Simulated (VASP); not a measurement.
# W (Fm-3m) in VASP: elastic constants with PBE

Aim: the elastic constants of W with PBE.

Everything below comes from runs of VASP 6.6.1. Logs are shortened: lines on timing, memory, paths and dates and some standing lists are left out, and cuts for length are marked.

## (1) The cell of the first run

Symmetry: Fm-3m, No. 225, cubic system. The conventional cell has a = 4.016 Å, b = 4.016 Å, c = 4.016 Å, α = 90.00°, β = 90.00°, γ = 90.00°. Within 3.7 Å of W (site symmetry m-3m) lie 12 W at 2.84 Å.

This isn't the form of W at room conditions, which is bcc.

## (2) Elastic constants, PBE

Contents of INCAR:

```
PREC = Accurate
ENCUT = 600
EDIFF = 1E-8
ISMEAR = -1
SIGMA = 0.15
LREAL = F
LASPH = T
NELM = 60
ALGO = Normal
ISIF = 3
LWAVE = F
LCHARG = F
GGA = PE
IBRION = 6
NFREE = 2
POTIM = 0.015
NSW = 1
```

Contents of KPOINTS:

```
regular mesh
0
Gamma
  20 20 20
```

Contents of POSCAR:

```
W
1.0
    0.0000000000      2.0078870489      2.0078870489
    2.0078870489      0.0000000000      2.0078870489
    2.0078870489      2.0078870489      0.0000000000
W
1
Direct
    0.0000000000      0.0000000000      0.0000000000
```

Potentials or basis: VASP PAW PBE potentials, release 64 (W_sv).

On the command line:

```console
> cat potpaw_PBE.64/W_sv/POTCAR > POTCAR
> mpirun -np 1 vasp_std > vasp.out
```

OUTCAR:

```text
PREC = Accurate
   ENCUT = 600
   EDIFF = 1E-8
   ISMEAR = -1
   LREAL = F
   LASPH = T
   NELM = 60
   ISIF = 3
   GGA = PE
   IBRION = 6
   NFREE = 2
   POTIM = 0.015
   NSW = 1

 ion  position               nearest neighbor table
   1  0.000  0.000  0.000-

  LATTYP: Found a face centered cubic cell.
 ALAT       =     4.0157740978

  Lattice vectors:

 A1 = (   0.0000000000,   2.0078870489,   2.0078870489)
 A2 = (   2.0078870489,   0.0000000000,   2.0078870489)
 A3 = (   2.0078870489,   2.0078870489,   0.0000000000)

Analysis of symmetry for initial positions (statically):
=====================================================================
 Subroutine PRICEL returns:
 Original cell was already a primitive cell.

 Routine SETGRP: Setting up the symmetry group for a
 face centered cubic supercell.

 Subroutine GETGRP returns: Found 48 space group operations
 (whereof 48 operations were pure point group operations)
 out of a pool of 48 trial point group operations.

The static configuration has the point symmetry O_h .

Analysis of symmetry for dynamics (positions and initial velocities):
=====================================================================
 Subroutine PRICEL returns:
 Original cell was already a primitive cell.

 Routine SETGRP: Setting up the symmetry group for a
 face centered cubic supercell.

 Subroutine GETGRP returns: Found 48 space group operations
 (whereof 48 operations were pure point group operations)
 out of a pool of 48 trial point group operations.

The dynamic configuration has the point symmetry O_h .

 Subroutine INISYM returns: Found 48 space group operations
 (whereof 48 operations are pure point group operations),
 and found     1 'primitive' translations

----------------------------------------------------------------------------------------

                                     Primitive cell

  volume of cell :      16.1900

  direct lattice vectors                    reciprocal lattice vectors
     0.000000000  2.007887049  2.007887049    -0.249017991  0.249017991  0.249017991
     2.007887049  0.000000000  2.007887049     0.249017991 -0.249017991  0.249017991
     2.007887049  2.007887049  0.000000000     0.249017991  0.249017991 -0.249017991

  length of vectors
     2.839581096  2.839581096  2.839581096     0.431311813  0.431311813  0.431311813

  position of ions in fractional coordinates (direct lattice)
     0.000000000  0.000000000  0.000000000

  ion indices of the primitive-cell ions
   primitive index   ion index
                 1           1

----------------------------------------------------------------------------------------

 KPOINTS: regular mesh

Automatic generation of k-mesh.
 Grid dimensions read from file:
 generate k-points for:   20   20   20

 Generating k-lattice:

  Cartesian coordinates                     Fractional coordinates (reciprocal lattice)
    -0.012450900  0.012450900  0.012450900     0.050000000  0.000000000  0.000000000
     0.012450900 -0.012450900  0.012450900     0.000000000  0.050000000  0.000000000
     0.012450900  0.012450900 -0.012450900     0.000000000  0.000000000  0.050000000

  Length of vectors
     0.021565591  0.021565591  0.021565591

[... 96 lines left out ...]
  ---------------------------------------------------
  ext. energy  EPLUGINS =         0.00000000
  ---------------------------------------------------
  free energy    TOTEN  =       -12.51077648 eV

  energy without entropy =      -12.42466352  energy(sigma->0) =      -12.46772000

------------------------ aborting loop because EDIFF is reached ----------------------------------------

  FORCE on cell =-STRESS in cart. coord.  units (eV):
  Direction    XX          YY          ZZ          XY          YZ          ZX
  --------------------------------------------------------------------------------------
  -------------------------------------------------------------------------------------
  Total        0.5693759      0.5693759      0.5693759      0.0000000      0.0000000      0.0000000
  in kB       56.3458389     56.3458389     56.3458389      0.0000000      0.0000000      0.0000000
  external PRESSURE =      56.3458389 kB  Pullay stress =       0.0000000 kB
[... 86 lines left out ...]
  FREE ENERGIE OF THE ION-ELECTRON SYSTEM (eV)
  ---------------------------------------------------
  free  energy   TOTEN  =       -12.5009135451 eV

  energy  without entropy=      -12.4169286582  energy(sigma->0) =      -12.45892110

[... ionic steps 4 to 12 ...]

--------------------------------------- Ionic step       13  -------------------------------------------

 number of electron      14.0000001 magnetization

------------------------ aborting loop because EDIFF is reached ----------------------------------------
[... 65 lines left out ...]
--------------------------------------- Ionic step       15  -------------------------------------------

 number of electron      14.0000001 magnetization

 Free energy of the ion-electron system (eV)
  ---------------------------------------------------
  ext. energy  EPLUGINS =         0.00000000
  ---------------------------------------------------
  free energy    TOTEN  =       -12.51077636 eV

  energy without entropy =      -12.42466338  energy(sigma->0) =      -12.46771987

 E-fermi :  10.7020     XC(G=0): -13.5107

 val. band max:       10.6969773091   @ k =  -0.3000   0.1500   0.0500
 cond. band min:      10.7050252537   @ k =   0.5000   0.3500   0.0500
 fundamental gap:      0.0080479446
 Fermi energy:        10.7020341249

 k-point     1 :       0.0000    0.0000    0.0000
  band No.  band energies     occupation
      1     -62.9648      2.00000
      2     -26.5787      2.00000
      3     -26.5787      2.00000
      4     -26.5787      2.00000
      5       1.6133      2.00000
      6      10.1041      1.96353
      7      10.1041      1.96353
      8      10.1041      1.96353
      9      13.2920      0.00000
     10      13.2920      0.00000
     11      23.4783      0.00000
[... 309 lines left out ...]
 k-point    24 :      -0.3500    0.0500    0.0000
  band No.  band energies     occupation
      1     -62.8691      2.00000
      2     -27.5852      2.00000
      3     -26.7463      2.00000
      4     -26.7056      2.00000
      5       4.9495      2.00000
      6       9.8229      1.99432
      7      10.0666      1.97149
      8      10.1950      1.93415
      9      14.3920      0.00000
     10      15.2884      0.00000
     11      22.2647      0.00000

 [... further k-points ...]

------------------------ aborting loop because EDIFF is reached ----------------------------------------

  FORCE on cell =-STRESS in cart. coord.  units (eV):
  Direction    XX          YY          ZZ          XY          YZ          ZX
  --------------------------------------------------------------------------------------
  -------------------------------------------------------------------------------------
  Total        0.5693579      0.5693579      0.5693579      0.0000000      0.0000000      0.0000000
  in kB       56.3440505     56.3440505     56.3440505      0.0000000      0.0000000      0.0000000
  external PRESSURE =      56.3440505 kB  Pullay stress =       0.0000000 kB
[... 16 lines left out ...]
  FREE ENERGIE OF THE ION-ELECTRON SYSTEM (eV)
  ---------------------------------------------------
  free  energy   TOTEN  =       -12.5107763633 eV

  energy  without entropy=      -12.4246633833  energy(sigma->0) =      -12.46771987

 INTERNAL STRAIN TENSORS FROM STRAINED CELLS
 ============================================

 INTERNAL STRAIN TENSOR FOR ION    1 for displacements in x,y,z  (eV/Angst):
          X           Y           Z          XY          YZ          ZX
  --------------------------------------------------------------------------------
  x    -0.00000     0.00000     0.00000    -0.00000     0.00000     0.00000
  y    -0.00000     0.00000     0.00000     0.00000    -0.00000     0.00000
  z     0.00000     0.00000    -0.00000     0.00000     0.00000     0.00000

 INTERNAL STRAIN TENSORS FROM DISPLACED ATOMS
 ============================================

 INTERNAL STRAIN TENSOR FOR ION    1 for displacements in x,y,z  (eV/Angst):
          X           Y           Z          XY          YZ          ZX
  --------------------------------------------------------------------------------
  x     0.00000     0.00000     0.00000     0.00000     0.00000     0.00000
  y     0.00000     0.00000     0.00000     0.00000     0.00000     0.00000
  z     0.00000     0.00000     0.00000     0.00000     0.00000     0.00000

 Eigenvectors and eigenvalues of the dynamical matrix
 ----------------------------------------------------

   1 f  =    0.000000 THz     0.000000 2PiTHz    0.000000 cm-1     0.000000 meV
             X         Y         Z           dx          dy          dz
      0.000000  0.000000  0.000000     0.707107   -0.707107    0.000000

   2 f  =    0.000000 THz     0.000000 2PiTHz    0.000000 cm-1     0.000000 meV
             X         Y         Z           dx          dy          dz
      0.000000  0.000000  0.000000    -0.707107   -0.707107    0.000000

   3 f  =    0.000000 THz     0.000000 2PiTHz    0.000000 cm-1     0.000000 meV
             X         Y         Z           dx          dy          dz
      0.000000  0.000000  0.000000     0.000000    0.000000    1.000000

--------------------------------------------------------------------------------------------------------

 ELASTIC MODULI CONTR FROM IONIC RELAXATION (kBar)
 Direction    XX          YY          ZZ          XY          YZ          ZX
 --------------------------------------------------------------------------------
 XX           0.0000      0.0000      0.0000      0.0000      0.0000      0.0000
 YY           0.0000      0.0000      0.0000      0.0000      0.0000      0.0000
 ZZ           0.0000      0.0000      0.0000      0.0000      0.0000      0.0000
 XY           0.0000      0.0000      0.0000      0.0000      0.0000      0.0000
 YZ           0.0000      0.0000      0.0000      0.0000      0.0000      0.0000
 ZX           0.0000      0.0000      0.0000      0.0000      0.0000      0.0000
 --------------------------------------------------------------------------------

 TOTAL ELASTIC MODULI (kBar)
 Direction    XX          YY          ZZ          XY          YZ          ZX
 --------------------------------------------------------------------------------
 XX        1166.8630   3919.5198   3919.5198      0.0000     -0.0000      0.0000
 YY        3919.5198   1166.8630   3919.5198     -0.0000     -0.0000      0.0000
 ZZ        3919.5198   3919.5198   1166.8630      0.0000     -0.0000      0.0000
 XY           0.0000     -0.0000      0.0000   -763.9988      0.0000     -0.0000
 YZ          -0.0000     -0.0000     -0.0000      0.0000   -763.9988      0.0000
 ZX           0.0000      0.0000      0.0000     -0.0000      0.0000   -763.9988
 --------------------------------------------------------------------------------
```

Run time: 46 min. Hardware: 1 thread of Oxide Virtual Turin-like, shared host; peak memory 0.81 GiB.

Results:

```yaml
Elastic_constants_C11_C12_C44: 122, 398, -76 GPa
Voigt_bulk_modulus: 306 GPa
```

Elastic tensor in Voigt notation (GPa, in the Cartesian axes of the cell as first typed):
```
122 398 398   0   0   0
398 122 398   0   0   0
398 398 122   0   0   0
  0   0   0 -76   0   0
  0   0   0   0 -76   0
  0   0   0   0   0 -76
```

Clamped-ion elastic tensor (GPa):
```
122 398 398   0   0   0
398 122 398   0   0   0
398 398 122   0   0   0
  0   0   0 -76   0   0
  0   0   0   0 -76   0
  0   0   0   0   0 -76
```

Note on the elastic constants: the cell is under a pressure of 5.6 GPa, the mean of the first three numbers on the first "in kB" line of OUTCAR. By the convention of its IBRION = 6 tables, VASP leaves the pressure out of the nine constants of the upper-left block (C11, C12, …, C33). The slopes of stress against strain, which give the moduli and decide stability, include it. So 5.6 GPa was added to those nine, and the others, such as C44, are unchanged. That makes C11 122 GPa in place of 117, and the Voigt bulk modulus 306 GPa in place of 300. The table in the OUTCAR excerpt is as VASP printed it.

Caveat: the cell is under stress, which shifts elastic constants; the elastic tensor has a negative eigenvalue, so either the cell is unstable as it stands or the mesh is too thin; spin-orbit coupling is left out, which moves the levels of the heavy elements.
